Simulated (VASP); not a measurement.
The system is K2S.

```
K S
1.0
     0.00000    3.70272    3.70272
     3.70272    0.00000    3.70272
     3.70272    3.70272    0.00000
K S
2 1
Direct
  0.25000 0.25000 0.25000
  0.75000 0.75000 0.75000
  0.00000 0.00000 0.00000
```

Base run:

| Quantity | Value |
| --- | --- |
| Program | VASP 6.6.1 |
| Functional | PBE |
| Potentials or basis | VASP PAW PBE potentials, release 64 (K_sv, S) |
| Cutoff | 500 eV |
| k mesh | 6 × 6 × 6 |
| Occupations | gaussian, width 0.01 eV |
| Spin | no spin polarisation |

Its results: band gap on the k mesh 2.38 eV (least direct gap 2.57 eV); pressure 0.5 GPa.

**Question.** The run is repeated on the same cell with these changes: functional from PBE to PBEsol; k mesh from 6 × 6 × 6 to 4 × 4 × 4. What comes out?

**Answer.** Band gap on the k mesh 2.28 eV (least direct gap 2.48 eV); pressure -0.5 GPa.

Several settings changed at once.

Caveats: the PAW data sets were made with another functional, which shifts forces and pressure a little (at least some runs).

A k mesh can miss the band edges.

Wall time of the runs with 3 atoms in the input: PBEsol single point, 35 s; PBE single point, 59 s. They ran on one MPI rank of AMD EPYC 7R43 (Zen 3). Launch command: `mpirun -np 1 vasp_std > vasp.out`. Each time covers all that its run computed. The hosts were shared with other jobs, which can slow a run.
